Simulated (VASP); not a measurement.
# GaN (Cm) in VASP: further runs

Runs on GaN. Level: PBE. Tasks: single point.

Everything below comes from runs of VASP 6.6.1. Logs are shortened: lines on timing, memory, paths and dates and some standing lists are left out, and cuts for length are marked.

## Step 1: The cell of the first run

Symmetry: Cm, No. 8, monoclinic system. Conventional cell: a = 5.571 Å, b = 3.216 Å, c = 3.216 Å, α = 90.00°, β = 125.26°, γ = 90.00°. Within 2.4 Å of Ga (site symmetry m) lie 4 N at 1.79 to 2.16 Å. N (site symmetry m) has 4 Ga at 1.79 to 2.16 Å within 2.4 Å.

## Step 2: Single point, PBE (atom 2 (N) moved by (-0.225, +0.000) A along [1 1 0] and z)

Input file INCAR:

```
SYSTEM = GaN
PREC = Accurate
ENCUT = 520
EDIFF = 1E-7
ISMEAR = 0
SIGMA = 0.05
LREAL = .False.
LASPH = .True.
NELM = 80
ALGO = Normal
ISIF = 2
LWAVE = .False.
LCHARG = .False.
GGA = PE
NBANDS = 16
```

Input file KPOINTS:

```
Automatic mesh
0
Gamma
  10 10 10
  0 0 0
```

Input file POSCAR:

```
GaN
1.0
    0.0000000000      2.2742384928      2.2742384928
    2.2742384928      0.0000000000      2.2742384928
    2.2742384928      2.2742384928      0.0000000000
Ga N
1 1
Direct
    0.0000000000      0.0000000000      0.0000000000
    0.7500000000      0.7500000000      0.6800429457
```

Potentials or basis: VASP PAW PBE potentials, release 64 (Ga_d, N).

Command:

```sh
$ cat potpaw_PBE.64/Ga_d/POTCAR potpaw_PBE.64/N/POTCAR > POTCAR
$ mpirun -np 1 vasp_std > vasp.out
```

OUTCAR:

```text
SYSTEM = GaN
   PREC = Accurate
   ENCUT = 520
   EDIFF = 1E-7
   ISMEAR = 0
   LREAL = .False.
   LASPH = .True.
   NELM = 80
   ISIF = 2
   GGA = PE

 ion  position               nearest neighbor table
   1  0.000  0.000  0.000-   2 1.79   2 1.98   2 1.98   2 2.16
   2  0.750  0.750  0.680-   1 1.79   1 1.98   1 1.98   1 2.16

  LATTYP: Found a face centered cubic cell.
 ALAT       =     4.5484769856

  Lattice vectors:

 A1 = (   0.0000000000,   2.2742384928,   2.2742384928)
 A2 = (   2.2742384928,   0.0000000000,   2.2742384928)
 A3 = (   2.2742384928,   2.2742384928,   0.0000000000)

Analysis of symmetry for initial positions (statically):
=====================================================================
 Subroutine PRICEL returns:
 Original cell was already a primitive cell.

 Routine SETGRP: Setting up the symmetry group for a
 face centered cubic supercell.

 Subroutine GETGRP returns: Found  2 space group operations
 (whereof  2 operations were pure point group operations)
 out of a pool of 48 trial point group operations.

The static configuration has the point symmetry C_1h.

Analysis of symmetry for dynamics (positions and initial velocities):
=====================================================================
 Subroutine PRICEL returns:
 Original cell was already a primitive cell.

 Routine SETGRP: Setting up the symmetry group for a
 face centered cubic supercell.

 Subroutine GETGRP returns: Found  2 space group operations
 (whereof  2 operations were pure point group operations)
 out of a pool of 48 trial point group operations.

The dynamic configuration has the point symmetry C_1h.

 Subroutine INISYM returns: Found  2 space group operations
 (whereof  2 operations are pure point group operations),
 and found     1 'primitive' translations

----------------------------------------------------------------------------------------

                                     Primitive cell

  volume of cell :      23.5255

  direct lattice vectors                    reciprocal lattice vectors
     0.000000000  2.274238493  2.274238493    -0.219853811  0.219853811  0.219853811
     2.274238493  0.000000000  2.274238493     0.219853811 -0.219853811  0.219853811
     2.274238493  2.274238493  0.000000000     0.219853811  0.219853811 -0.219853811

  length of vectors
     3.216258921  3.216258921  3.216258921     0.380797971  0.380797971  0.380797971

  position of ions in fractional coordinates (direct lattice)
     0.000000000  0.000000000  0.000000000
     0.750000000  0.750000000  0.680042946

  ion indices of the primitive-cell ions
   primitive index   ion index
                 1           1
                 2           2

----------------------------------------------------------------------------------------

 KPOINTS: Automatic mesh

Automatic generation of k-mesh.
 Grid dimensions read from file:
 generate k-points for:   10   10   10

 Generating k-lattice:

  Cartesian coordinates                     Fractional coordinates (reciprocal lattice)
    -0.021985381  0.021985381  0.021985381     0.100000000  0.000000000  0.000000000
     0.021985381 -0.021985381  0.021985381     0.000000000  0.100000000  0.000000000
     0.021985381  0.021985381 -0.021985381     0.000000000  0.000000000  0.100000000

  Length of vectors
     0.038079797  0.038079797  0.038079797

  Shift w.r.t. Gamma in fractional coordinates (k-lattice)
     0.000000000  0.000000000  0.000000000

 Subroutine IBZKPT returns following result:
 ===========================================

 Found    282 irreducible k-points:

 Following reciprocal coordinates:
            Coordinates               Weight
  0.000000  0.000000  0.000000      1.000000
  0.100000  0.000000  0.000000      4.000000
  0.000000  0.000000  0.100000      2.000000
  0.100000  0.100000  0.100000      2.000000
  0.200000  0.000000  0.000000      4.000000
  0.000000  0.000000  0.200000      2.000000
[... 16 lines left out ...]
  0.200000  0.100000  0.200000      4.000000
  0.100000 -0.100000 -0.100000      4.000000
 [... further k-points ...]
   k-points           NKPTS =    282   k-points in BZ     NKDIM =    282   number of bands    NBANDS=     16
   number of dos      NEDOS =    301   number of ions     NIONS =      2
   total plane-waves  NPLWV =  13824
   dimension x,y,z NGX =    24 NGY =   24 NGZ =   24
   dimension x,y,z NGXF=    48 NGYF=   48 NGZF=   48
   ions per type =               1   1
   NGX,Y,Z   is equivalent  to a cutoff of  12.41, 12.41, 12.41 a.u.
   NGXF,Y,Z  is equivalent  to a cutoff of  24.81, 24.81, 24.81 a.u.
 SYSTEM =  GaN
   PREC   = accura    normal or accurate (medium, high low for compatibility)
   ISTART =      0    job   : 0-new  1-cont  2-samecut
   ICHARG =      2    charge: 1-file 2-atom 10-const
   ISPIN  =      1    spin polarized calculation?
   LNONCOLLINEAR =      F non collinear calculations
   LSORBIT =      F    spin-orbit coupling
   LASPH  =      T    aspherical Exc in radial PAW
   ENCUT  =  520.0 eV  38.22 Ry    6.18 a.u.   5.98  5.98  5.98*2*pi/ulx,y,z
   NELM   =     80;   NELMIN=  2; NELMDL= -5     # of ELM steps
   EDIFF  = 0.1E-06   stopping-criterion for ELM
   LREAL  =      F    real-space projection
   EDIFFG = 0.1E-05   stopping-criterion for IOM
   NSW    =      0    number of steps for IOM
   IBRION =     -1    ionic relax: 0-MD 1-quasi-New 2-CG
   NFREE  =      0    steps in history (QN), initial steepest desc. (CG)
   ISIF   =      2    stress and relaxation
   ISYM   =      2    0-nonsym 1-usesym 2-fastsym
   POTIM  = 0.5000    time-step for ionic-motion
   TEBEG  =    0.0;   TEEND  =   0.0 temperature during run
   PSTRESS=    0.0 pullay stress
   NELECT =      18.0000    total number of electrons
   NUPDOWN=      -1.0000    fix difference up-down
   EMIN   =  10.00;   EMAX   =-10.00  energy-range for DOS
   EFERMI =   0.00;   METHOD = LEGACY
   ISMEAR =     0;   SIGMA  =   0.05  broadening in eV -4-tet -1-fermi 0-gaus
   EFERMI_NEDOS =   21; number of points for ismear=-14 and -15
   IALGO  =     38    algorithm
   IMIX   =      4    mixing-type and parameters
     AMIX     =   0.40;   BMIX     =  1.00
     AMIX_MAG =   1.60;   BMIX_MAG =  1.00
  volume/ion in A,a.u.               =      11.76        79.38
  Fermi-wavevector in a.u.,A,eV,Ry     =   1.497337  2.829557 30.504523  2.242019
  Thomas-Fermi vector in A             =   2.609238
   LORBIT       =      0    0 simple, 1 ext, 2 COOP (PROOUT), +10 PAW based schemes
   GGA     = PE    functional components
   LHFCALC =     F    Hartree Fock is set to
   AEXX    =    0.0000 exact exchange contribution
   IVDW    =     0    specifies the selected vdW correction
   LEPSILON=     F    determine dielectric tensor
   LRPA    =     F    only Hartree local field effects (RPA)
 non-spin polarized calculation
 Gauss-broadening in eV      SIGMA  =   0.05
  energy-cutoff  :      520.00
  volume of cell :       23.53
 maximum number of plane-waves:       644
   NGX = 11   NGY = 11   NGZ = 11

 number of electron      17.9999986 magnetization

 Free energy of the ion-electron system (eV)
  ---------------------------------------------------
  ext. energy  EPLUGINS =         0.00000000
  ---------------------------------------------------
  free energy    TOTEN  =       -11.85576090 eV

  energy without entropy =      -11.85576090  energy(sigma->0) =      -11.85576090

 E-fermi :   5.4953     XC(G=0): -11.5195

 val. band max:        5.2924537588   @ k =   0.0000   0.0000   0.0000
 cond. band min:       6.5482111583   @ k =   0.0000   0.0000   0.0000
 fundamental gap:      1.2557573995
 Fermi energy:         5.4953254789

 k-point     1 :       0.0000    0.0000    0.0000
  band No.  band energies     occupation
      1     -10.9034      2.00000
      2      -8.5407      2.00000
      3      -8.5059      2.00000
      4      -8.3952      2.00000
      5      -8.2410      2.00000
      6      -8.2267      2.00000
[... 8 lines left out ...]
     15      23.0792      0.00000
     16      23.6437      0.00000

 k-point     2 :       0.1000    0.0000    0.0000
  band No.  band energies     occupation
      1     -10.8037      2.00000
      2      -8.5418      2.00000
      3      -8.4889      2.00000
      4      -8.3419      2.00000
      5      -8.2419      2.00000
      6      -8.2281      2.00000
[... 8 lines left out ...]
     15      22.3246      0.00000
     16      22.5192      0.00000

 k-point     3 :       0.0000    0.0000    0.1000
  band No.  band energies     occupation
      1     -10.7921      2.00000
      2      -8.5253      2.00000
      3      -8.4880      2.00000
      4      -8.3609      2.00000
      5      -8.2414      2.00000
      6      -8.2282      2.00000
[... 8 lines left out ...]
     15      22.1827      0.00000
     16      22.4108      0.00000

 k-point     4 :       0.1000    0.1000    0.1000
  band No.  band energies     occupation
      1     -10.8156      2.00000
      2      -8.5390      2.00000
      3      -8.4975      2.00000
      4      -8.3350      2.00000
      5      -8.2420      2.00000
      6      -8.2269      2.00000
[... 8 lines left out ...]
     15      22.4915      0.00000
     16      22.6157      0.00000

 k-point     5 :       0.2000    0.0000    0.0000
  band No.  band energies     occupation
      1     -10.5530      2.00000
      2      -8.5264      2.00000
      3      -8.4596      2.00000
      4      -8.2445      2.00000
      5      -8.2289      2.00000
      6      -8.1502      2.00000
[... 8 lines left out ...]
     15      21.4834      0.00000
     16      21.7803      0.00000

 k-point     6 :       0.0000    0.0000    0.2000
  band No.  band energies     occupation
      1     -10.5102      2.00000
      2      -8.4783      2.00000
      3      -8.4466      2.00000
      4      -8.2500      2.00000
      5      -8.2359      2.00000
      6      -8.1989      2.00000
[... 8 lines left out ...]
     15      21.1606      0.00000
     16      21.4487      0.00000

 k-point     7 :       0.2000    0.2000    0.2000
  band No.  band energies     occupation
      1     -10.5978      2.00000
      2      -8.5286      2.00000
      3      -8.4789      2.00000
      4      -8.2408      2.00000
      5      -8.2260      2.00000
      6      -8.1300      2.00000
[... 8 lines left out ...]
     15      21.8858      0.00000
     16      21.9969      0.00000

 k-point     8 :       0.3000    0.0000    0.0000
  band No.  band energies     occupation
      1     -10.2840      2.00000
      2      -8.4974      2.00000
      3      -8.4394      2.00000
      4      -8.2324      2.00000
      5      -8.2172      2.00000
      6      -7.7587      2.00000
[... 8 lines left out ...]
     15      21.7384      0.00000
     16      22.5187      0.00000

 k-point     9 :       0.0000    0.0000    0.3000
  band No.  band energies     occupation
      1     -10.2087      2.00000
      2      -8.4349      2.00000
      3      -8.4127      2.00000
      4      -8.2207      2.00000
      5      -8.2099      2.00000
      6      -7.8410      2.00000
[... 8 lines left out ...]
     15      21.2335      0.00000
     16      21.9183      0.00000
[... 172 lines left out ...]
 k-point    19 :       0.2000    0.1000    0.0000
  band No.  band energies     occupation
      1     -10.5635      2.00000
      2      -8.5289      2.00000
      3      -8.4548      2.00000
      4      -8.2672      2.00000
      5      -8.2269      2.00000
      6      -8.1705      2.00000
[... 8 lines left out ...]
     15      23.2432      0.00000
     16      23.4935      0.00000

 k-point    20 :       0.0000    0.2000    0.1000
  band No.  band energies     occupation
      1     -10.5850      2.00000
      2      -8.5396      2.00000
      3      -8.4477      2.00000
      4      -8.2831      2.00000
      5      -8.2177      2.00000
      6      -8.1511      2.00000
[... 8 lines left out ...]
     15      23.3850      0.00000
     16      23.5825      0.00000

 k-point    21 :       0.1000    0.0000    0.2000
  band No.  band energies     occupation
      1     -10.5558      2.00000
      2      -8.4812      2.00000
      3      -8.4544      2.00000
      4      -8.2915      2.00000
      5      -8.2249      2.00000
      6      -8.1853      2.00000
[... 8 lines left out ...]
     15      23.1146      0.00000
     16      23.5242      0.00000

 k-point    22 :       0.1000    0.1000   -0.1000
  band No.  band energies     occupation
      1     -10.5331      2.00000
      2      -8.5036      2.00000
      3      -8.4379      2.00000
      4      -8.2682      2.00000
      5      -8.2227      2.00000
      6      -8.2156      2.00000
[... 8 lines left out ...]
     15      23.0302      0.00000
     16      23.2957      0.00000

 k-point    23 :       0.2000    0.1000    0.2000
  band No.  band energies     occupation
      1     -10.5989      2.00000
      2      -8.5139      2.00000
      3      -8.4678      2.00000
      4      -8.2810      2.00000
      5      -8.2172      2.00000
      6      -8.1552      2.00000
[... 8 lines left out ...]
     15      23.0755      0.00000
     16      23.8152      0.00000

 k-point    24 :       0.1000   -0.1000   -0.1000
  band No.  band energies     occupation
      1     -10.5679      2.00000
      2      -8.5120      2.00000
      3      -8.4469      2.00000
      4      -8.2768      2.00000
      5      -8.2219      2.00000
      6      -8.1795      2.00000
[... 8 lines left out ...]
     15      23.0568      0.00000
     16      23.3847      0.00000

 [... further k-points ...]

------------------------ aborting loop because EDIFF is reached ----------------------------------------

  FORCE on cell =-STRESS in cart. coord.  units (eV):
  Direction    XX          YY          ZZ          XY          YZ          ZX
  --------------------------------------------------------------------------------------
  -------------------------------------------------------------------------------------
  Total        0.5212144      0.5212144      1.0268210      0.8500716     -1.2830648     -1.2830629
  in kB       35.4967803     35.4967803     69.9306073     57.8932691    -87.3818332    -87.3817052
  external PRESSURE =      46.9747227 kB  Pullay stress =       0.0000000 kB

 VOLUME and BASIS-vectors are now :
 -----------------------------------------------------------------------------
  energy-cutoff  :      520.00
  volume of cell :       23.53
      direct lattice vectors                 reciprocal lattice vectors
     0.000000000  2.274238493  2.274238493    -0.219853811  0.219853811  0.219853811
     2.274238493  0.000000000  2.274238493     0.219853811 -0.219853811  0.219853811
     2.274238493  2.274238493  0.000000000     0.219853811  0.219853811 -0.219853811

 POSITION                                       TOTAL-FORCE (eV/Angst)
 -----------------------------------------------------------------------------------
      0.00000      0.00000      0.00000        -1.945756     -1.945756      1.273482
      3.25226      3.25226      3.41136         1.945756      1.945756     -1.273482
 -----------------------------------------------------------------------------------
    total drift:                                0.000093      0.000093     -0.000116

  FREE ENERGIE OF THE ION-ELECTRON SYSTEM (eV)
  ---------------------------------------------------
  free  energy   TOTEN  =       -11.8557609010 eV

  energy  without entropy=      -11.8557609010  energy(sigma->0) =      -11.85576090
```

Run time: 95 s. Hardware: 1 thread of Intel Xeon 8259CL, shared host; peak memory 0.22 GiB.

Results:

```
Free energy            : -11.8558 eV
Pressure               : 4.7 GPa
Largest force          : 3.032 eV/Å
Band gap on the k mesh : 1.26 eV
```

Forces on the atoms (eV/Å):
```
Ga  -1.946 -1.946  1.273
N    1.946  1.946 -1.273
```

Caveat: the cell differs from its parent crystal (atom 2 (N) moved by (-0.225, +0.000) A along [1 1 0] and z); the cell stands under pressure; forces of over 1 eV/Å act on the atoms, so gaps and moduli don't describe the material at rest.

[end of part 1 of 2]
